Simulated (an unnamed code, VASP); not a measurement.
One calculation of Mg12ClF23, two programs

```
Mg Cl F
1.0
     4.64398    4.73495    0.00000
    -4.64398    4.73495    0.00000
     0.00000    0.00000    9.27699
Mg Cl F
12 1 23
Cartesian
  2.3220 2.3675 1.5462
  2.3220 2.3675 4.6385
  2.3220 2.3675 7.7308
  -2.3220 2.3675 1.5462
  -2.3220 2.3675 4.6385
  -2.3220 2.3675 7.7308
  0.0000 0.0000 0.0000
  0.0000 0.0000 3.0923
  0.0000 0.0000 6.1847
  0.0000 4.7350 0.0000
  0.0000 4.7350 3.0923
  0.0000 4.7350 6.1847
  -0.9946 5.5864 1.5462
  -0.9946 5.5864 4.6385
  -0.9946 5.5864 7.7308
  3.6494 5.5864 1.5462
  3.6494 5.5864 4.6385
  3.6494 5.5864 7.7308
  0.9946 3.8835 1.5462
  0.9946 3.8835 4.6385
  0.9946 3.8835 7.7308
  -3.6494 3.8835 1.5462
  -3.6494 3.8835 4.6385
  -3.6494 3.8835 7.7308
  1.3274 1.5161 0.0000
  1.3274 1.5161 3.0923
  1.3274 1.5161 6.1847
  1.3274 6.2510 0.0000
  1.3274 6.2510 3.0923
  1.3274 6.2510 6.1847
  -1.3274 7.9538 0.0000
  -1.3274 7.9538 3.0923
  -1.3274 7.9538 6.1847
  -1.3274 3.2189 0.0000
  -1.3274 3.2189 3.0923
  -1.3274 3.2189 6.1847
```

Alike in both runs: task electric field gradients; functional PBE; k mesh 3 × 3 × 2; occupations fermi-dirac, width 0.01 eV; no spin polarisation.

|  | VASP | unnamed code |
| --- | --- | --- |
| version | VASP 6.6.1 | unnamed code |
| potentials or method | VASP PAW PBE potentials, release 64 (Mg, Cl, F) | plane-wave PAW, scalar-relativistic |
| plane-wave cutoff (eV) | 520 | 420 |
| valence electrons in the cell | 192 | 288 |

VASP gave:

- gap on the k mesh at the Fermi level (eV): 6.56
- pressure (GPa): 4.3
- traceless stress, the component that is largest in VASP (GPa): -3.85
- rms of the force components (eV/Å): 0.845
- size of Vzz on the site where it differs most (V/Å²): 25.6

Question: Which values does the unnamed code return?

Answer: gap on the k mesh at the Fermi level (eV): 6.57; pressure (GPa): 5.1; traceless stress, the component that is largest in VASP (GPa): -3.80; rms of the force components (eV/Å): 0.832; size of Vzz on the site where it differs most (V/Å²): 16.8.

Atom by atom the forces differ by 0.014 eV/Å (rms over components). With one functional, cell and mesh, what is left measures potentials, basis and numerics. VASP's potentials hold 192 valence electrons a cell and the unnamed code's 288, so a difference there can come from the potentials and not from the codes.

Cost of the runs:

- unnamed code: 118 s of wall time on 1 thread of an Arm Neoverse V2, started by `dft run input.yaml --threads 1 --pin off --max-ram 3072MiB --backend cpu --events-out ev --progress --plain --runs-dir out`.

Each run was timed once on a shared host, so it is rough. A time includes anything else that the run computed. The unnamed code was a development build.
